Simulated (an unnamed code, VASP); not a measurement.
## Cu in VASP and in the unnamed code

The input INCAR:

```
SYSTEM = Cu
PREC     = Accurate       ! precision mode
ENCUT    = 520            ! plane-wave cutoff, eV
EDIFF    = 1E-6           ! SCF threshold, eV
ISMEAR   = 0              ! smearing method
SIGMA    = 0.15           ! smearing width, eV
LREAL    = .FALSE.        ! projectors in reciprocal space
LASPH    = .TRUE.         ! aspherical terms in the spheres
NELM     = 100            ! most SCF steps
ALGO     = Normal         ! electronic algorithm
ISIF     = 2              ! what is computed and relaxed
LWAVE    = .FALSE.        ! write WAVECAR
LCHARG   = .TRUE.         ! write CHGCAR
GGA      = CA             ! functional
LELF     = .TRUE.         ! ELF
LVHAR    = .TRUE.       
NBANDS   = 12             ! bands
```

File KPOINTS:

```
regular mesh
0
G
  24 24 24
  0 0 0
```

The input POSCAR:

```
Cu
1.0
   -1.3743712147      1.3743712147      1.3308036472
    1.3743712147     -1.3743712147      1.3308036472
    1.3743712147      1.3743712147     -1.3308036472
Cu
1
Direct
    0.0000000000      0.0000000000      0.0000000000
```

Input for the unnamed code:

```yaml
crystal:
  lattice:
    - [-1.3743712147, 1.3743712147, 1.3308036472]
    - [1.3743712147, -1.3743712147, 1.3308036472]
    - [1.3743712147, 1.3743712147, -1.3308036472]
  atoms:
    - { symbol: Cu, position: [0.0, 0.0, 0.0] }
basis:
  ecutwfc: 520.0
kpoints:
  mp_grid: { grid: [24, 24, 24] }
hamiltonian:
  xc: lda
  pseudopotentials: { kind: paw, paw: { folder: soft_1 } }
scf:
  occupations: { method: gaussian, width: 0.15 }
output:
  forces: true
  stress: true
  eigenvalues: true
```

Alike in both runs: task single point; functional LDA; k mesh 24 × 24 × 24; occupations gaussian, width 0.15 eV; no spin polarisation.

|  | VASP | unnamed code |
| --- | --- | --- |
| version | VASP 6.6.1 | unnamed code |
| potentials or method | VASP PAW LDA potentials, release 64 (Cu) | scalar-relativistic, plane waves, PAW |
| plane-wave cutoff (eV) | 520 | 520 |
| valence electrons in the cell | 11 | 19 |

```tsv
	VASP	unnamed code	unnamed code less VASP
gap on the k mesh at the Fermi level (eV)	none	none	-
pressure (GPa)	20.0	19.0	-1.00
```

The unnamed code warns that its potentials were made for another functional, while VASP's fit it. LDA's correlation is that of Perdew and Zunger in VASP and of Perdew and Wang (1992) in the unnamed code. A gap of «none» marks a metal or a gap that the smearing closes. VASP's potentials hold 11 valence electrons a cell and the unnamed code's 19, so a difference there can come from the potentials and not from the codes.

How long it took:

|  | VASP | unnamed code |
| --- | --- | --- |
| wall time | not given | 3.8 s |
| run on | 1 core | 1 thread |
| processor | AMD EPYC 7R13 (Zen 3) | AMD EPYC 9R45 (Zen 5) |
| launch command | `mpirun -np 1 vasp_std > vasp.out` | `dft run input.yaml --threads 1 --pin off --max-ram 2048MiB --backend cpu --events-out ev --progress --plain --runs-dir out` |

Each run was timed once on a host shared with other jobs, which can slow it. A run may also have computed things that aren't shown. The unnamed code was a development build. These times show the scale of the cost.
